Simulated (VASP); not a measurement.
# EuN3H6 (Eu(NH2)3) in VASP: single point with PBE

Aim: the single point of EuN3H6 (Eu(NH2)3) with PBE.

All numbers are computed with VASP 6.6.1; they aren't measurements. Logs are shortened: lines on timing, memory, paths and dates and some standing lists are left out, and cuts for length are marked.

**1. The cell of the first run**

The cell holds a molecule in a box, 10 atoms: a = 13.970 Å, b = 14.700 Å, c = 9.640 Å, α = 90.00°, β = 90.00°, γ = 90.00°.

**2. Single point, PBE, collinear spin, ferromagnetic start**

File INCAR:

```
SYSTEM = EuH6N3
PREC = Accurate ; ENCUT = 520
EDIFF = 1E-6 ; ISMEAR = 0
SIGMA = 0.01 ; LREAL = .False.
LASPH = .True. ; NELM = 150
ALGO = Normal ; ISIF = 2
LWAVE = .False. ; LCHARG = .False.
ISPIN = 2 ; MAGMOM = 6 0 0 0 0 0 0 0 0 0
LORBIT = 11 ; LMAXMIX = 6
GGA = PE ; NBANDS = 34
```

File KPOINTS:

```
Automatic mesh
0
Gamma
  1 1 1
  0 0 0
```

File POSCAR:

```
EuH6N3
1.0
   13.9700000000      0.0000000000      0.0000000000
    0.0000000000     14.7000000000      0.0000000000
    0.0000000000      0.0000000000      9.6400000000
Eu N H
1 3 6
Direct
    0.4738468100      0.4996619000      0.5086244800
    0.6330164600      0.5004326500      0.5024232400
    0.3949205400      0.6305959200      0.5260394200
    0.3946385100      0.3696006800      0.4804263500
    0.6776249100      0.5554795900      0.5095404600
    0.6776356500      0.4457285700      0.4907956400
    0.4245118100      0.6941122400      0.5330529000
    0.3225347200      0.6412761900      0.5264149400
    0.3221188300      0.3600204100      0.4767188800
    0.4232619900      0.3061224500      0.4668049800
```

Potentials or basis: VASP PAW PBE potentials, release 64 (Eu, N, H).

Command:

```bash
$ cat potpaw_PBE.64/Eu/POTCAR potpaw_PBE.64/N/POTCAR potpaw_PBE.64/H/POTCAR > POTCAR
$ mpirun -np 1 vasp_gam > vasp.out
```

OUTCAR:

```text
SYSTEM = EuH6N3
   PREC = Accurate
   ENCUT = 520
   EDIFF = 1E-6
   ISMEAR = 0
   LREAL = .False.
   LASPH = .True.
   NELM = 150
   ISIF = 2
   ISPIN = 2
   LORBIT = 11
   GGA = PE

 ion  position               nearest neighbor table
   1  0.474  0.500  0.509-   2 2.22   3 2.22   4 2.23
   2  0.633  0.500  0.502-   6 1.02   5 1.02   1 2.22
   3  0.395  0.631  0.526-   7 1.02   8 1.02   1 2.22
   4  0.395  0.370  0.480-   9 1.02  10 1.02   1 2.23
   5  0.678  0.555  0.510-   2 1.02
   6  0.678  0.446  0.491-   2 1.02
   7  0.425  0.694  0.533-   3 1.02
   8  0.323  0.641  0.526-   3 1.02
   9  0.322  0.360  0.477-   4 1.02
  10  0.423  0.306  0.467-   4 1.02

  LATTYP: Found a simple orthorhombic cell.
 ALAT       =     9.6400000000
 B/A-ratio  =     1.4491701245
 C/A-ratio  =     1.5248962656

  Lattice vectors:

 A1 = (   0.0000000000,   0.0000000000,   9.6400000000)
 A2 = (  13.9700000000,   0.0000000000,   0.0000000000)
 A3 = (   0.0000000000,  14.7000000000,   0.0000000000)

Analysis of symmetry for initial positions (statically):
=====================================================================
 Subroutine PRICEL returns:
 Original cell was already a primitive cell.

 Routine SETGRP: Setting up the symmetry group for a
 simple orthorhombic supercell.

 Subroutine GETGRP returns: Found  1 space group operations
 (whereof  1 operations were pure point group operations)
 out of a pool of  8 trial point group operations.

The static configuration has the point symmetry C_1 .

Analysis of symmetry for dynamics (positions and initial velocities):
=====================================================================
 Subroutine PRICEL returns:
 Original cell was already a primitive cell.

 Routine SETGRP: Setting up the symmetry group for a
 simple orthorhombic supercell.

 Subroutine GETGRP returns: Found  1 space group operations
 (whereof  1 operations were pure point group operations)
 out of a pool of  8 trial point group operations.

The dynamic configuration has the point symmetry C_1 .

Analysis of structural, dynamic, and magnetic symmetry:
[... 147 lines left out ...]
  ---------------------------------------------------
  free energy    TOTEN  =       -58.95110102 eV

  energy without entropy =      -58.95110102  energy(sigma->0) =      -58.95110102

 E-fermi :  -4.2595     XC(G=0):  -0.9586

 val. band max:       -4.2966218061   @ k =   0.0000   0.0000   0.0000
 cond. band min:      -4.2224755766   @ k =   0.0000   0.0000   0.0000
 fundamental gap:      0.0741462295
 Fermi energy:        -4.2595493835

 spin component 1

 k-point     1 :       0.0000    0.0000    0.0000
  band No.  band energies     occupation
      1     -44.9374      1.00000
      2     -23.7485      1.00000
      3     -23.7423      1.00000
      4     -23.7230      1.00000
      5     -19.0597      1.00000
      6     -18.7567      1.00000
[... 23 lines left out ...]
     30       0.6855      0.00000
     31       0.6942      0.00000
 Fermi energy:        -4.2595493835

 spin component 2

 k-point     1 :       0.0000    0.0000    0.0000
  band No.  band energies     occupation
      1     -42.0739      1.00000
      2     -21.9504      1.00000
      3     -21.9406      1.00000
      4     -21.7323      1.00000
      5     -19.1928      1.00000
      6     -18.6770      1.00000
[... 23 lines left out ...]
     30       0.8098      0.00000
     31       0.8838      0.00000
 [bands above 31 left out]

------------------------ aborting loop because EDIFF is reached ----------------------------------------

  FORCE on cell =-STRESS in cart. coord.  units (eV):
  Direction    XX          YY          ZZ          XY          YZ          ZX
  --------------------------------------------------------------------------------------
  -------------------------------------------------------------------------------------
  Total        1.1641485      1.1685498     -0.1045855     -0.0094788      0.1514469     -0.0054110
  in kB        0.9421677      0.9457297     -0.0846431     -0.0076714      0.1225689     -0.0043792
  external PRESSURE =       0.6010848 kB  Pullay stress =       0.0000000 kB

 VOLUME and BASIS-vectors are now :
 -----------------------------------------------------------------------------
  energy-cutoff  :      520.00
  volume of cell :     1979.66
      direct lattice vectors                 reciprocal lattice vectors
    13.970000000  0.000000000  0.000000000     0.071581961  0.000000000  0.000000000
     0.000000000 14.700000000  0.000000000     0.000000000  0.068027211  0.000000000
     0.000000000  0.000000000  9.640000000     0.000000000  0.000000000  0.103734440

 POSITION                                       TOTAL-FORCE (eV/Angst)
 -----------------------------------------------------------------------------------
      6.61964      7.34503      4.90314        -0.008741      0.002513     -0.081914
      8.84324      7.35636      4.84336         0.317454     -0.012322      0.118735
      5.51704      9.26976      5.07102        -0.151245      0.241988      0.141825
      5.51310      5.43313      4.63131        -0.149070     -0.283628      0.091168
      9.46642      8.16555      4.91197         0.019736      0.027149     -0.040879
      9.46657      6.55221      4.73127         0.023398     -0.019018     -0.052009
      5.93043     10.20345      5.13863         0.007823      0.055672     -0.036830
      4.50581      9.42676      5.07464        -0.033646      0.012897     -0.043386
      4.50000      5.29230      4.59557        -0.037860      0.002736     -0.048171
      5.91297      4.50000      4.50000         0.012153     -0.027987     -0.048539
 -----------------------------------------------------------------------------------
    total drift:                                0.000252     -0.000288     -0.000073

  FREE ENERGIE OF THE ION-ELECTRON SYSTEM (eV)
  ---------------------------------------------------
  free  energy   TOTEN  =       -58.9511010243 eV

  energy  without entropy=      -58.9511010183  energy(sigma->0) =      -58.95110102

 total charge

# of ion       s       p       d       f       tot
--------------------------------------------------
    1        2.046   5.738   0.601   6.352  14.738
    2        1.239   2.626   0.000   0.000   3.864
    3        1.239   2.626   0.000   0.000   3.865
    4        1.239   2.625   0.000   0.000   3.864
    5        0.639   0.081   0.000   0.000   0.720
    6        0.639   0.081   0.000   0.000   0.720
    7        0.639   0.082   0.000   0.000   0.721
    8        0.639   0.081   0.000   0.000   0.721
    9        0.639   0.081   0.000   0.000   0.721
   10        0.639   0.081   0.000   0.000   0.720
--------------------------------------------------
tot          9.597  14.103   0.601   6.352  30.654

 magnetization (x)

# of ion       s       p       d       f       tot
--------------------------------------------------
    1       -0.008  -0.108   0.095   6.220   6.199
    2       -0.007  -0.091   0.000   0.000  -0.098
    3       -0.007  -0.092   0.000   0.000  -0.099
    4       -0.007  -0.093   0.000   0.000  -0.100
    5        0.002  -0.001   0.000   0.000   0.000
    6        0.002  -0.001   0.000   0.000   0.000
    7        0.002  -0.001   0.000   0.000   0.000
    8        0.002  -0.001   0.000   0.000   0.000
    9        0.002  -0.001   0.000   0.000   0.000
   10        0.002  -0.001   0.000   0.000   0.000
--------------------------------------------------
tot         -0.019  -0.393   0.095   6.220   5.903
```

OSZICAR:

```text
N       E                     dE             d eps       ncg     rms          rms(c)
DAV:   1     0.441013016929E+03    0.44101E+03   -0.10330E+04   144   0.859E+02
DAV:   2     0.143375979372E+03   -0.29764E+03   -0.28011E+03   212   0.185E+02
[... 13 lines left out ...]
DAV:  76    -0.589510672948E+02   -0.14660E-04   -0.59556E-07   136   0.911E-03    0.517E-03
DAV:  77    -0.589510829346E+02   -0.15640E-04   -0.15345E-06   152   0.745E-03    0.570E-03
DAV:  78    -0.589510897966E+02   -0.68620E-05   -0.10820E-07   152   0.449E-03    0.526E-03
DAV:  79    -0.589510969023E+02   -0.71057E-05   -0.13582E-07   120   0.438E-03    0.436E-03
DAV:  80    -0.589511015229E+02   -0.46206E-05   -0.12131E-07   120   0.446E-03    0.344E-03
DAV:  81    -0.589511010243E+02    0.49858E-06   -0.62192E-08   120   0.344E-03
   1 F= -.58951101E+02 E0= -.58951101E+02  d E =-.605917E-08  mag=     6.0000
```

stdout:

```text
POSCAR found type information on POSCAR EuN H
 POSCAR found :  3 types and      10 ions
 scaLAPACK will be used
 LDA part: xc-table for (Slater+PW92), standard interpolation
 POSCAR, INCAR and KPOINTS ok, starting setup
 FFT: planning ... GRIDC
 FFT: planning ... GRID_SOFT
 FFT: planning ... GRID
 WAVECAR not read
 entering main loop
```

Run time: 15 min. Hardware: 1 thread of Intel Xeon 6975P-C (Granite Rapids), shared host; peak memory 2.1 GiB.

What came out:

| Quantity | Value |
| --- | --- |
| Free energy | -58.9511 eV |
| Largest force | 0.339 eV/Å |
| Gap between the frontier levels | 0.07 eV |
| Net moment | 6.00 μB per cell |
| Site moments | Eu +6.20; N -0.10; H +0.00 μB |
| Valence electrons inside the program's atomic spheres | Eu 14.74; N 3.86, 3.87; H 0.72 |

Forces on the atoms (eV/Å):
```
Eu  -0.009  0.003 -0.082
N    0.317 -0.012  0.119
N   -0.151  0.242  0.142
N   -0.149 -0.284  0.091
H    0.020  0.027 -0.041
H    0.023 -0.019 -0.052
H    0.008  0.056 -0.037
H   -0.034  0.013 -0.043
H   -0.038  0.003 -0.048
H    0.012 -0.028 -0.049
```

Levels at points of the mesh, in eV from the valence-band top:
Spin up:
| k point | band 18 | band 19 | band 20 | band 21 | band 22 | band 23 | band 24 | band 25 | band 26 | band 27 |
| --- | --- | --- | --- | --- | --- | --- | --- | --- | --- | --- |
| (0.00, 0.00, 0.00) | -0.49 | -0.32 | -0.10 | -0.10 | 0.00 | 0.07 | 2.76 | 4.01 | 4.25 | 4.28 |
Spin down:
```tsv
k point	band 12	band 13	band 14	band 15	band 16	band 17	band 18	band 19	band 20	band 21
(0.00, 0.00, 0.00)	-2.50	-2.50	-0.88	-0.87	-0.64	2.93	3.69	4.14	4.19	4.21
```

Caveat: spin-orbit coupling is left out, which moves the levels of the heavy elements; without U or exact exchange the f levels are misplaced, which can close gaps and shift moments and volumes. The state reached can hang on the start; a lower one may exist.
